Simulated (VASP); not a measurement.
Crystal: BRu4.

```
CELL_PARAMETERS angstrom
-2.50023 2.50023 2.50023
2.50023 -2.50023 2.50023
2.50023 2.50023 -2.50023
ATOMIC_POSITIONS crystal
B 0.00000 0.00000 0.00000
Ru 0.00000 0.00000 0.50000
Ru 0.00000 0.50000 0.00000
Ru 0.50000 0.00000 0.00000
Ru 0.50000 0.50000 0.50000
```

The cell was generated, and may not be a known phase.

```yaml
Program: VASP 6.6.1
Task: relaxation of cell and atoms
Functional: PBE
Potentials_or_basis: VASP PAW PBE potentials, release 64 (B, Ru_pv)
Cutoff: 500 eV
k_mesh: 5 × 5 × 5
Occupations: gaussian, width 0.2 eV
Spin: no spin polarisation
```

At the start: pressure 32.9 GPa; volume 12.50 Å³/atom.

Question: How do energy, volume and symmetry change on relaxing?

Answer: Over 4 steps the energy falls by 132.8 meV/atom and the volume is 13.95 Å³/atom (+11.6 %); space group Im-3m (No. 229, to 0.1 Å) before and after.

The path:
```csv
step,energy change (eV),largest force (eV/Å),pressure (GPa),volume (Å³)
1,0.0000,0.0000,32.89,62.52
2,1.7837,0.0000,-32.66,88.74
3,-0.6596,0.0000,-2.16,70.32
4,-0.6639,0.0000,-0.32,69.76
```

Final structure:
```yaml
crystal:
  lattice:
    - [-2.59329, 2.59329, 2.59329]
    - [2.59329, -2.59329, 2.59329]
    - [2.59329, 2.59329, -2.59329]
  atoms:
    - { symbol: B, position: [0.00000, 0.00000, 0.00000] }
    - { symbol: Ru, position: [0.00000, 0.00000, 0.50000] }
    - { symbol: Ru, position: [0.00000, 0.50000, 0.00000] }
    - { symbol: Ru, position: [0.50000, 0.00000, 0.00000] }
    - { symbol: Ru, position: [0.50000, 0.50000, 0.50000] }
```

Timing: the PBE cell relaxation behind this (5 atoms in its input) took 64 s (wall time) on one MPI rank of Intel Xeon 8481C. The command was `mpirun -np 1 vasp_std > vasp.out`. The host was shared with other jobs, which can slow a run.
